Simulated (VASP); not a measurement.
ZnSe: single point with PBE+D3(BJ)

The system is ZnSe, a slab with vacuum.

```
CELL_PARAMETERS angstrom
4.06540 0.00000 0.00000
-2.03270 3.52074 0.00000
0.00000 0.00000 18.01250
ATOMIC_POSITIONS crystal
Zn 0.33333 0.66667 0.26405
Zn 0.66667 0.55556 0.50312
Se 0.66667 0.33333 0.24983
Se 0.33333 0.88889 0.48890
```

This cell differs from its parent crystal: layers slid over each other.

```
Program             : VASP 6.6.1
Task                : single point
Functional          : PBE
Dispersion          : D3(BJ)
Potentials or basis : VASP PAW PBE potentials, release 64 (Zn, Se)
Cutoff              : 400 eV
k mesh              : 9 × 9 × 1
Occupations         : gaussian, width 0.05 eV
Spin                : no spin polarisation
```

```
Largest force              : 0.102 eV/Å
Band gap on the k mesh     : 1.28 eV
Dispersion energy per atom : -0.177 eV
```

Forces in eV/Å, atoms in the order of the input:
```
Zn  -0.009  0.008  0.102
Zn   0.006 -0.001 -0.061
Se   0.001  0.023  0.030
Se   0.003 -0.030 -0.071
```

Levels at points of the mesh, in eV from the valence-band top:
| k point | band 15 | band 16 | band 17 | band 18 | band 19 | band 20 | band 21 | band 22 |
| --- | --- | --- | --- | --- | --- | --- | --- | --- |
| (0.00, 0.00, 0.00) | -0.62 | -0.61 | 0.00 | 0.00 | 1.28 | 1.94 | 4.38 | 5.61 |

Wall time 12 min on 1 thread of Intel Xeon 8259CL (shared host), peak memory 0.4 GiB.

Caveat: the cell differs from its parent crystal (layers slid over each other).
